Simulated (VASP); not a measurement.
A run of VASP 6.6.1:

The input INCAR:

```
SYSTEM = GaP
ALGO = Normal
DIPOL = 0.5 0.5 0.500
EDIFF = 1E-6
ENCUT = 400
GGA = PE
GGA_COMPAT = .FALSE.
IDIPOL = 3
ISIF = 2
ISMEAR = 0
LASPH = .TRUE.
LCHARG = .FALSE.
LDIPOL = .TRUE.
LREAL = .FALSE.
LWAVE = .FALSE.
NBANDS = 16
NELM = 120
NELMDL = -8
PREC = Accurate
SIGMA = 0.02
```

Contents of KPOINTS:

```
k-points
0
G
  9 9 1
  0 0 0
```

Contents of POSCAR:

```
GaP
1.0
    3.9530000000      0.0000000000      0.0000000000
   -1.9765000000      3.4233984212      0.0000000000
    0.0000000000      0.0000000000     28.0000000000
Ga P
1 1
Direct
    0.3333333333      0.6666666667      0.5000000000
    0.6666666667      0.3333333333      0.5000000000
```

Potentials or basis: VASP PAW PBE potentials, release 64 (Ga_d, P).

Launch:

```sh
$ cat potpaw_PBE.64/Ga_d/POTCAR potpaw_PBE.64/P/POTCAR > POTCAR
$ mpirun -np 1 vasp_std > vasp.out
```

Hardware: 1 thread of Intel(R) Xeon(R) Processor (Emerald Rapids), on a shared host.

Task: How long does it take, and how much memory?

Result: Run time: 72 s on 1 thread of Intel(R) Xeon(R) Processor (Emerald Rapids) (shared host), peak memory 0.4 GiB. Counts: scf iterations 25, k points 12.
